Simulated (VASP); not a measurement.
# Si10NO24 (a cell with a defect) in VASP: settings compared

Si10NO24 (a cell with a defect) is run at these levels: PBE, LDA; tasks: single point.

Everything below comes from runs of VASP 6.6.1. Logs are shortened: lines on timing, memory, paths and dates and some standing lists are left out, and cuts for length are marked.

### 1 The cell of the first run

The cell holds a defect, 35 atoms: a = 7.454 Å, b = 7.454 Å, c = 10.042 Å, α = 70.32°, β = 70.32°, γ = 71.37°.

### 2 Single point, PBE

The input, INCAR:

```
PREC     = Accurate       # precision mode
ENCUT    = 520            # plane-wave cutoff, eV
EDIFF    = 1E-6           # SCF threshold, eV
ISMEAR   = -1             # smearing method
SIGMA    = 0.01           # smearing width, eV
LREAL    = Auto         
LASPH    = T              # aspherical terms in the spheres
NELM     = 120            # most SCF steps
ALGO     = Normal         # electronic algorithm
ISIF     = 2              # what is computed and relaxed
LWAVE    = F              # write WAVECAR
LCHARG   = T              # write CHGCAR
GGA      = PE             # functional
LELF     = T              # ELF
LVHAR    = T            
NELECT   = 192.0        
NBANDS   = 118            # bands
GGA_COMPAT= F
```

The input, KPOINTS:

```
Automatic mesh
0
Gamma
  2 2 2
  0.5 0.5 0.5
```

The input, POSCAR:

```
Si10NO24
1.0
   -2.5104095144      4.3481568267      5.5092742089
    5.0208190287      0.0000000000      5.5092742089
    5.0208190287      8.6963136534      0.0000000000
Si N O
10 1 24
Direct
    0.4051708007      0.9096319339      0.0552439418
   -0.0218410807      0.0217942656      0.2497621840
    0.4650388985      0.4934684727     -0.0033382809
    0.0882948063      0.5810696898      0.4297947629
    0.5601292185      0.0821992576      0.2227075329
    0.4543186054      0.9599519788      0.5728684515
    0.8524330393      0.3938520893      0.7589231329
    0.0113865636     -0.0326590468      0.7666944798
    0.0650887931      0.5370957101      0.9331050264
    0.6231606862      0.1249685608      0.7258957722
    0.9190685857      0.4160283487      0.2886704518
    0.0726918669      0.4616463060      0.2930912879
    0.5265803971      0.9194277185      0.1609064691
   -0.0242339502      0.8108193902      0.3700451136
    0.4680321988      0.3005882715      0.1356912361
    0.1756133440      0.0117736474      0.1151842122
    0.7546033966      0.4894771597      0.3383464585
    0.3126143229      0.5425003377      0.3967046563
    0.7950827079      1.0621623542      0.1821701535
    0.4106321858      0.6899430009      0.0556420372
    0.9626491736      0.1718793392      0.3444140885
    0.4607597732      0.0498732023      0.3944880878
    0.9411355605      0.4287765609      0.0927632765
    0.0276929972      0.4790934429      0.8053712819
    0.4997796127      1.1392247969      0.6149491188
    0.0099920285      0.7785059949      0.9092165525
    0.6691914413      0.3248836871      0.7170716163
    0.2161507340     -0.0371671037      0.6431569222
    0.6795573261      0.4891779794      0.8888675994
    0.3002583680      0.4876298158      0.9271672600
    0.8391878076      0.9695713417      0.6981367799
    0.5899753523      0.7577198842      0.6193344759
    0.9590176951      0.1592753455      0.8271980217
    0.4903604789      0.0338355026      0.8920103035
    0.9538781911      0.4763724962      0.5807196034
```

Potentials or basis: VASP PAW PBE potentials, release 64 (Si, N, O).

Run with:

```console
cat potpaw_PBE.64/Si/POTCAR potpaw_PBE.64/N/POTCAR potpaw_PBE.64/O/POTCAR > POTCAR
mpirun -np 1 vasp_std > vasp.out
```

OUTCAR:

```text
PREC = Accurate
   ENCUT = 520
   EDIFF = 1E-6
   ISMEAR = -1
   LREAL = Auto
   LASPH = T
   NELM = 120
   ISIF = 2
   GGA = PE
   NELECT = 192.0

 ion  position               nearest neighbor table
   1  0.405  0.910  0.055-  34 1.61  20 1.62  16 1.63  13 1.64   5 3.09   2 3.14
   2  0.978  0.022  0.250-  19 1.62  16 1.63  14 1.63  21 1.65   5 3.09   1 3.14
   3  0.465  0.493  0.997-  29 1.60  30 1.62  15 1.63  20 1.64   7 3.13
   4  0.088  0.581  0.430-  18 1.54  35 1.61  14 1.65  12 1.92
   5  0.560  0.082  0.223-  22 1.60  15 1.62  19 1.63  13 1.65   1 3.09   2 3.09
   6  0.454  0.960  0.573-  32 1.54  28 1.67  22 1.68  25 1.69  10 3.00
   7  0.852  0.394  0.759-  29 1.67  35 1.67  33 1.68  27 1.81  24 1.86   8 3.00   3 3.13
   8  0.011  0.967  0.767-  28 1.61  33 1.62  26 1.63  31 1.64  10 2.87   7 3.00   9 3.04
   9  0.065  0.537  0.933-  24 1.61  23 1.64  30 1.66  26 1.66   8 3.04
  10  0.623  0.125  0.726-  27 1.60  25 1.63  31 1.65  34 1.67   8 2.87   6 3.00
  11  0.919  0.416  0.289-  17 1.18  12 1.31  21 1.67
  12  0.073  0.462  0.293-  11 1.31   4 1.92
  13  0.527  0.919  0.161-   1 1.64   5 1.65
  14  0.976  0.811  0.370-   2 1.63   4 1.65
  15  0.468  0.301  0.136-   5 1.62   3 1.63
  16  0.176  0.012  0.115-   1 1.63   2 1.63
  17  0.755  0.489  0.338-  11 1.18
  18  0.313  0.543  0.397-   4 1.54
  19  0.795  0.062  0.182-   2 1.62   5 1.63
  20  0.411  0.690  0.056-   1 1.62   3 1.64
  21  0.963  0.172  0.344-   2 1.65  11 1.67
  22  0.461  0.050  0.394-   5 1.60   6 1.68
  23  0.941  0.429  0.093-   9 1.64
  24  0.028  0.479  0.805-   9 1.61   7 1.86
  25  0.500  0.139  0.615-  10 1.63   6 1.69
  26  0.010  0.779  0.909-   8 1.63   9 1.66
  27  0.669  0.325  0.717-  10 1.60   7 1.81
  28  0.216  0.963  0.643-   8 1.61   6 1.67
  29  0.680  0.489  0.889-   3 1.60   7 1.67
  30  0.300  0.488  0.927-   3 1.62   9 1.66
  31  0.839  0.970  0.698-   8 1.64  10 1.65
  32  0.590  0.758  0.619-   6 1.54
  33  0.959  0.159  0.827-   8 1.62   7 1.68
  34  0.490  0.034  0.892-   1 1.61  10 1.67
  35  0.954  0.476  0.581-   4 1.61   7 1.67

  LATTYP: Found a base centered monoclinic cell.
 ALAT       =    12.1085520585
 B/A-ratio  =     0.7181959999
 C/A-ratio  =     0.8293013078
 COS(beta)  =    -0.4146506539

  Lattice vectors:

 A1 = (   2.5104095144,  -4.3481568267,  -5.5092742089)
 A2 = (  -5.0208190287,   0.0000000000,  -5.5092742089)
 A3 = (   5.0208190287,   8.6963136534,   0.0000000000)

Analysis of symmetry for initial positions (statically):
=====================================================================
 Subroutine PRICEL returns:
 Original cell was already a primitive cell.

 Routine SETGRP: Setting up the symmetry group for a
 base centered monoclinic supercell.

 Subroutine GETGRP returns: Found  1 space group operations
 (whereof  1 operations were pure point group operations)
 out of a pool of  4 trial point group operations.

The static configuration has the point symmetry C_1 .

Analysis of symmetry for dynamics (positions and initial velocities):
=====================================================================
 Subroutine PRICEL returns:
 Original cell was already a primitive cell.

 Routine SETGRP: Setting up the symmetry group for a
 base centered monoclinic supercell.

 Subroutine GETGRP returns: Found  1 space group operations
 (whereof  1 operations were pure point group operations)
 out of a pool of  4 trial point group operations.

The dynamic configuration has the point symmetry C_1 .

 Subroutine INISYM returns: Found  1 space group operations
 (whereof  1 operations are pure point group operations),
 and found     1 'primitive' translations

----------------------------------------------------------------------------------------

                                     Primitive cell

  volume of cell :     481.0987

  direct lattice vectors                    reciprocal lattice vectors
    -2.510409514  4.348156827  5.509274209    -0.099585346  0.057495626  0.090756056
     5.020819029  0.000000000  5.509274209     0.099585346 -0.057495626  0.090756056
     5.020819029  8.696313653  0.000000000     0.049792673  0.086243439 -0.045378028

  length of vectors
     7.453906763  7.453906763 10.041638057     0.146491126  0.146491126  0.109436770

  position of ions in fractional coordinates (direct lattice)
     0.405170801  0.909631934  0.055243942
     0.978158919  0.021794266  0.249762184
     0.465038898  0.493468473  0.996661719
     0.088294806  0.581069690  0.429794763
     0.560129219  0.082199258  0.222707533
     0.454318605  0.959951979  0.572868451
[... 27 lines left out ...]
     0.490360479  0.033835503  0.892010304
     0.953878191  0.476372496  0.580719603

  ion indices of the primitive-cell ions
   primitive index   ion index
                 1           1
                 2           2
                 3           3
                 4           4
                 5           5
                 6           6
[... 27 lines left out ...]
                34          34
                35          35

----------------------------------------------------------------------------------------

 KPOINTS: Automatic mesh

Automatic generation of k-mesh.
 Grid dimensions read from file:
 generate k-points for:    2    2    2

 Generating k-lattice:

  Cartesian coordinates                     Fractional coordinates (reciprocal lattice)
    -0.049792673  0.028747813  0.045378028     0.500000000  0.000000000  0.000000000
     0.049792673 -0.028747813  0.045378028     0.000000000  0.500000000 -0.000000000
     0.024896336  0.043121720 -0.022689014     0.000000000  0.000000000  0.500000000

  Length of vectors
     0.073245563  0.073245563  0.054718385

  Shift w.r.t. Gamma in fractional coordinates (k-lattice)
     0.500000000  0.500000000  0.500000000

 Subroutine IBZKPT returns following result:
 ===========================================

 Found      4 irreducible k-points:

 Following reciprocal coordinates:
            Coordinates               Weight
  0.250000  0.250000  0.250000      2.000000
 -0.250000  0.250000  0.250000      2.000000
 -0.250000  0.250000 -0.250000      2.000000
 -0.250000 -0.250000  0.250000      2.000000
   k-points           NKPTS =      4   k-points in BZ     NKDIM =      4   number of bands    NBANDS=    118
   number of dos      NEDOS =    301   number of ions     NIONS =     35
   total plane-waves  NPLWV = 250880
   dimension x,y,z NGX =    56 NGY =   56 NGZ =   80
   dimension x,y,z NGXF=   112 NGYF=  112 NGZF=  160
   ions per type =              10   1  24
   NGX,Y,Z   is equivalent  to a cutoff of  12.49, 12.49, 13.24 a.u.
   NGXF,Y,Z  is equivalent  to a cutoff of  24.98, 24.98, 26.49 a.u.
 SYSTEM =  unknown system
   PREC   = accura    normal or accurate (medium, high low for compatibility)
   ISTART =      0    job   : 0-new  1-cont  2-samecut
   ICHARG =      2    charge: 1-file 2-atom 10-const
   ISPIN  =      1    spin polarized calculation?
   LNONCOLLINEAR =      F non collinear calculations
   LSORBIT =      F    spin-orbit coupling
   LASPH  =      T    aspherical Exc in radial PAW
   ENCUT  =  520.0 eV  38.22 Ry    6.18 a.u.  13.86 13.86 18.67*2*pi/ulx,y,z
   NELM   =    120;   NELMIN=  2; NELMDL= -5     # of ELM steps
   EDIFF  = 0.1E-05   stopping-criterion for ELM
   LREAL  =      T    real-space projection
   EDIFFG = 0.1E-04   stopping-criterion for IOM
   NSW    =      0    number of steps for IOM
   IBRION =     -1    ionic relax: 0-MD 1-quasi-New 2-CG
   NFREE  =      0    steps in history (QN), initial steepest desc. (CG)
   ISIF   =      2    stress and relaxation
   ISYM   =      2    0-nonsym 1-usesym 2-fastsym
   POTIM  = 0.5000    time-step for ionic-motion
   TEBEG  =    0.0;   TEEND  =   0.0 temperature during run
   PSTRESS=    0.0 pullay stress
   NELECT =     192.0000    total number of electrons
   NUPDOWN=      -1.0000    fix difference up-down
   EMIN   =  10.00;   EMAX   =-10.00  energy-range for DOS
   EFERMI =   0.00;   METHOD = LEGACY
   ISMEAR =    -1;   SIGMA  =   0.01  broadening in eV -4-tet -1-fermi 0-gaus
   EFERMI_NEDOS =   21; number of points for ismear=-14 and -15
   IALGO  =     38    algorithm
   IMIX   =      4    mixing-type and parameters
     AMIX     =   0.40;   BMIX     =  1.00
     AMIX_MAG =   1.60;   BMIX_MAG =  1.00
  volume/ion in A,a.u.               =      13.75        92.76
  Fermi-wavevector in a.u.,A,eV,Ry     =   1.205306  2.277697 19.766023  1.452762
  Thomas-Fermi vector in A             =   2.341006
   LORBIT       =      0    0 simple, 1 ext, 2 COOP (PROOUT), +10 PAW based schemes
   GGA     = PE    functional components
   LHFCALC =     F    Hartree Fock is set to
   AEXX    =    0.0000 exact exchange contribution
   IVDW    =     0    specifies the selected vdW correction
   LEPSILON=     F    determine dielectric tensor
   LRPA    =     F    only Hartree local field effects (RPA)
 non-spin polarized calculation
  energy-cutoff  :      520.00
  volume of cell :      481.10
 maximum number of plane-waves:     12962
   NGX = 27   NGY = 27   NGZ = 37

 number of electron     191.9999980 magnetization

 Free energy of the ion-electron system (eV)
  ---------------------------------------------------
  ext. energy  EPLUGINS =         0.00000000
  ---------------------------------------------------
  free energy    TOTEN  =      -253.38627890 eV

  energy without entropy =     -253.38627890  energy(sigma->0) =     -253.38627890

 E-fermi :   2.0674     XC(G=0):  -8.8045

 val. band max:        1.8229501558   @ k =  -0.2500   0.2500  -0.2500
 cond. band min:       2.7288627796   @ k =   0.2500   0.2500   0.2500
 fundamental gap:      0.9059126237
 Fermi energy:         2.0673608961

 k-point     1 :       0.2500    0.2500    0.2500
  band No.  band energies     occupation
      1     -25.1415      2.00000
      2     -20.4339      2.00000
      3     -19.4351      2.00000
      4     -18.9280      2.00000
      5     -18.8793      2.00000
      6     -18.7069      2.00000
[... 100 lines left out ...]
    107       8.9364      0.00000
    108       9.0435      0.00000
[... 331 lines left out ...]
    107       8.9351      0.00000
    108       9.1051      0.00000
 [bands above 108 left out]

------------------------ aborting loop because EDIFF is reached ----------------------------------------

  FORCE on cell =-STRESS in cart. coord.  units (eV):
  Direction    XX          YY          ZZ          XY          YZ          ZX
  --------------------------------------------------------------------------------------
  -------------------------------------------------------------------------------------
  Total       26.5430256     19.7269063     13.1204035     -6.9701667     -2.5604783     -4.2158938
  in kB       88.3948293     65.6954689     43.6941835    -23.2123762     -8.5270250    -14.0399673
  external PRESSURE =      65.9281605 kB  Pullay stress =       0.0000000 kB

 VOLUME and BASIS-vectors are now :
 -----------------------------------------------------------------------------
  energy-cutoff  :      520.00
  volume of cell :      481.10
      direct lattice vectors                 reciprocal lattice vectors
    -2.510409514  4.348156827  5.509274209    -0.099585346  0.057495626  0.090756056
     5.020819029  0.000000000  5.509274209     0.099585346 -0.057495626  0.090756056
     5.020819029  8.696313653  0.000000000     0.049792673  0.086243439 -0.045378028

 POSITION                                       TOTAL-FORCE (eV/Angst)
 -----------------------------------------------------------------------------------
      3.82732      2.24216      7.24361        -0.006631      0.003869     -0.025106
     -1.09214      6.42520      5.50902        -0.009661     -0.022238     -0.006372
      6.31424     10.68934      5.28068         0.037885      0.019163     -0.002268
      4.85371      4.12155      3.68771         0.056262     -0.086999     -0.110816
      0.12473      4.37226      3.53876         0.005152     -0.017805      0.000205
      6.55549      6.95729      7.79160         0.126946     -0.148391      0.031157
[... 27 lines left out ...]
      3.41750      9.88937      2.88794        -0.029365     -0.012783      0.025564
      2.91284      9.19773      7.87964         0.009836      0.010533     -0.001025
 -----------------------------------------------------------------------------------
    total drift:                               -0.028447     -0.001092     -0.007476

  FREE ENERGIE OF THE ION-ELECTRON SYSTEM (eV)
  ---------------------------------------------------
  free  energy   TOTEN  =      -253.3862789039 eV

  energy  without entropy=     -253.3862789039  energy(sigma->0) =     -253.38627890
```

Wall time 13 min (1 thread of AMD EPYC 7R13, shared host); peak memory 0.6 GiB.

What came out:

- Free energy: -253.3863 eV
- Largest force: 0.930 eV/Å

Forces in eV/Å, atoms in the order of the input:
```
Si  -0.007  0.004 -0.025
Si  -0.010 -0.022 -0.006
Si   0.038  0.019 -0.002
Si   0.056 -0.087 -0.111
Si   0.005 -0.018  0.000
Si   0.127 -0.148  0.031
Si   0.040 -0.016  0.048
Si  -0.019  0.014  0.008
Si  -0.013  0.013  0.069
Si   0.027 -0.020 -0.053
N   -0.754  0.089  0.210
O   -0.010  0.139  0.211
O    0.006  0.005  0.010
O   -0.005  0.011 -0.019
O   -0.015  0.012  0.012
O    0.011 -0.001 -0.004
O    0.802 -0.235 -0.408
O   -0.104  0.071  0.120
O   -0.001  0.000  0.003
O   -0.013 -0.005 -0.001
O    0.016  0.017  0.012
O    0.000  0.051 -0.028
O    0.021  0.049 -0.055
O   -0.028 -0.049 -0.035
O   -0.006 -0.024 -0.027
O   -0.026  0.003 -0.021
O    0.022  0.018  0.042
O   -0.020  0.002  0.050
O   -0.018 -0.021  0.011
O    0.030 -0.021 -0.023
O   -0.012  0.000 -0.004
O   -0.139  0.144 -0.039
O    0.018  0.011  0.000
O   -0.029 -0.013  0.026
O    0.010  0.011 -0.001
```

Levels at points of the mesh, in eV from the Fermi level:
| k point | band 92 | band 93 | band 94 | band 95 | band 96 | band 97 | band 98 | band 99 | band 100 | band 101 |
| --- | --- | --- | --- | --- | --- | --- | --- | --- | --- | --- |
| (0.25, 0.25, 0.25) | -1.53 | -1.04 | -0.79 | -0.38 | -0.25 | 0.66 | 2.41 | 4.07 | 5.59 | 5.88 |

Caveat: the cell carries a net charge on a neutralising background, which shifts energy and pressure; the cell is charged against a uniform background, so pressure and absolute levels hang on convention; the standard files for N, O and F lose accuracy on very short bonds.

[end of part 1 of 2]
